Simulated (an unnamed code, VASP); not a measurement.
# Hf in VASP and in the unnamed code

```xyz
2
Lattice="3.1156 0.0000 0.0000 -1.5578 2.6982 0.0000 0.0000 0.0000 4.9602" Properties=species:S:1:pos:R:3 pbc="T T T"
Hf    0.0000    1.7988    1.2401
Hf    1.5578    0.8994    3.7202
```

Alike in both runs: functional LDA; k mesh 12 × 12 × 8; occupations fermi-dirac, width 0.15 eV; no spin polarisation.

The unnamed code relaxed the structure, and its values are those at the end. VASP's run is a single point on that final structure, the one shown.

|  | VASP | unnamed code |
| --- | --- | --- |
| version | VASP 6.6.1 | unnamed code |
| potentials or method | VASP PAW LDA potentials, release 64 (Hf_pv), cutoff 520 eV | scalar-relativistic, plane waves, PAW |
| valence electrons in the cell | 20 | 52 |

```tsv
	VASP	unnamed code	unnamed code less VASP
gap on the k mesh at the Fermi level (eV)	none	none	-
pressure (GPa)	0.0	0.0	-0.03
```

LDA's correlation is that of Perdew and Zunger in VASP and of Perdew and Wang (1992) in the unnamed code. A gap of «none» marks a metal or a gap that the smearing closes. VASP's potentials hold 20 valence electrons a cell and the unnamed code's 52, so a difference there can come from the potentials and not from the codes.

Neither program's run includes spin-orbit coupling.

Run times:

|  | VASP | unnamed code |
| --- | --- | --- |
| wall time | not given | 13 s |
| run on | 1 core | 4 threads |
| processor | AMD EPYC 9R45 (Zen 5) | Intel Xeon Platinum 8259CL (Skylake/Cascade Lake) |
| launch command | `mpirun -np 1 vasp_std > vasp.out` | `dft run input.yaml --threads 4 --pin off --max-ram 10240MiB --backend cpu --events-out ev --progress --plain --runs-dir out` |

Each time is that of a single run on a host shared with other jobs, which can slow it. The unnamed code's time covers its whole relaxation, of 4 steps. The unnamed code was a development build. These times show the scale of the cost.
